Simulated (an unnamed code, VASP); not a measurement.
# SiO2 in VASP and in the unnamed code

```
Si O
1.0
    -4.50525    4.50525    2.63651
     4.50525   -4.50525    2.63651
     4.25548    4.75503   -2.49034
Si O
4 8
Direct
  0.17338 0.18447 0.35377
  0.82849 0.18221 0.01109
  0.17151 0.81779 0.98891
  0.82662 0.81553 0.64623
  0.50000 0.50000 0.50000
  0.00000 0.50000 0.00000
  0.50000 0.00000 0.00000
  0.00000 0.00000 0.50000
  0.00136 0.23213 0.23071
  0.81133 0.99793 0.81342
  0.18867 0.00207 0.18658
  0.99864 0.76787 0.76929
```

Change from the starting cell: shear of c along a, cell held, atoms relaxed: +6.0 %.

Alike in both runs: task relaxation of the atoms; functional PBE; k mesh 6 × 6 × 6; occupations gaussian, width 0.02 eV; no spin polarisation.

|  | VASP | unnamed code |
| --- | --- | --- |
| version | VASP 6.6.1 | unnamed code |
| potentials or method | VASP PAW PBE potentials, release 64 (Si, O) | scalar-relativistic, plane waves, PAW |
| plane-wave cutoff (eV) | 520 | 420 |
| valence electrons in the cell | 64 | 64 |

```tsv
	VASP	unnamed code	unnamed code less VASP
gap on the k mesh at the Fermi level, each at its own relaxed structure (eV)	5.30	5.30	0.000
```

The unnamed code's warnings: stress scf threshold loose.

Run times:

|  | VASP | unnamed code |
| --- | --- | --- |
| wall time | not given | 126 s |
| run on | 8 cores (one MPI rank each) | 2 threads |
| processor | AMD EPYC 9R45 (Zen 5) | Arm Neoverse V2 |
| launch command | `mpirun -np 8 vasp_std > vasp.out` | `dft run input.yaml --threads 2 --pin off --max-ram 5120MiB --backend cpu --events-out ev --progress --plain --runs-dir out` |

Each time is that of a single run on a shared host, so it is rough. The unnamed code's time covers its whole relaxation, of 5 steps. The unnamed code was a development build. These times show the scale of the cost.
